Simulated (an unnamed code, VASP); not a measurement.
# Two plane-wave programs on BeIr

The input INCAR:

```
  PREC = Accurate
  ENCUT = 600
  EDIFF = 1E-7
  ISMEAR = 0
  SIGMA = 0.1
  LREAL = False
  LASPH = True
  NELM = 100
  ALGO = Normal
  ISIF = 3
  LWAVE = False
  LCHARG = False
  GGA = PE
  IBRION = 2
  NSW = 90
  EDIFFG = -0.04
```

KPOINTS

```
regular mesh
0
Gamma
  8 8 8
```

The input POSCAR:

```
BeIr
1.0
    0.0000000000      2.0921684100      2.0921684100
    2.0921684100      0.0000000000      2.0921684100
    2.0921684100      2.0921684100      0.0000000000
Be Ir
1 1
Direct
    0.5000000000      0.5000000000      0.5000000000
    0.0000000000      0.0000000000      0.0000000000
```

Input for the unnamed code:

```yaml
crystal:
  lattice:
    - [0.0, 2.09216841, 2.09216841]
    - [2.09216841, 0.0, 2.09216841]
    - [2.09216841, 2.09216841, 0.0]
  atoms:
    - { symbol: Be, position: [0.5, 0.5, 0.5] }
    - { symbol: Ir, position: [0.0, 0.0, 0.0] }
basis:
  ecutwfc: 420
kpoints:
  mp_grid: { grid: [8, 8, 8] }
hamiltonian:
  xc: pbe
scf:
  occupations: { method: gaussian, width: 0.1 }
  lower_state_search: "off"
output:
  forces: true
  stress: true
  eigenvalues: true
relax:
  adjacent_minimum: "off"
  f_tol: 0.04
  max_steps: 70
  cell: { stress_tol: 0.4 }
```

Change from the starting cell: species swapped into the TbS type (Fm-3m, No. 225).

Alike in both runs: task relaxation of cell and atoms; functional PBE; k mesh 8 × 8 × 8; occupations gaussian, width 0.1 eV; no spin polarisation.

|  | VASP | unnamed code |
| --- | --- | --- |
| version | VASP 6.6.1 | unnamed code |
| potentials or method | VASP PAW PBE potentials, release 64 (Be, Ir), cutoff 600 eV | scalar-relativistic, plane waves, PAW |
| valence electrons in the cell | 11 | 19 |

The unnamed code gave:

* gap on the k mesh at the Fermi level, each at its own relaxed structure (eV): none
* relaxed volume (Å³/atom): 11.88
* relaxed cell length with the largest relative difference (Å): 3.227

Task: What did VASP give for the same quantities?

Result: gap on the k mesh at the Fermi level, each at its own relaxed structure (eV): none; relaxed volume (Å³/atom): 11.91; relaxed cell length with the largest relative difference (Å): 3.229.

A gap of «none» marks a metal or a gap that the smearing closes. VASP's potentials hold 11 valence electrons a cell and the unnamed code's 19, so a difference there can come from the potentials and not from the codes.

Neither program's run includes spin-orbit coupling. Noted on VASP's run: the volume moved by over 15 %.

Time and hardware:

|  | unnamed code | VASP |
| --- | --- | --- |
| wall time | 4.4 s | not given |
| run on | 1 thread | 1 core |
| processor | Intel Xeon Platinum 8488C (Sapphire Rapids) | Intel Xeon Platinum 8488C (Sapphire Rapids) |
| launch command | `dft run input.yaml --threads 1 --pin off --max-ram 2048MiB --backend cpu --events-out ev --progress --plain --runs-dir out` | `mpirun -np 1 vasp_std > vasp.out` |

Each run was timed once on a host shared with other jobs, which can slow it. The unnamed code's time covers its whole relaxation, of 8 steps. The unnamed code was a development build. These times show the scale of the cost.
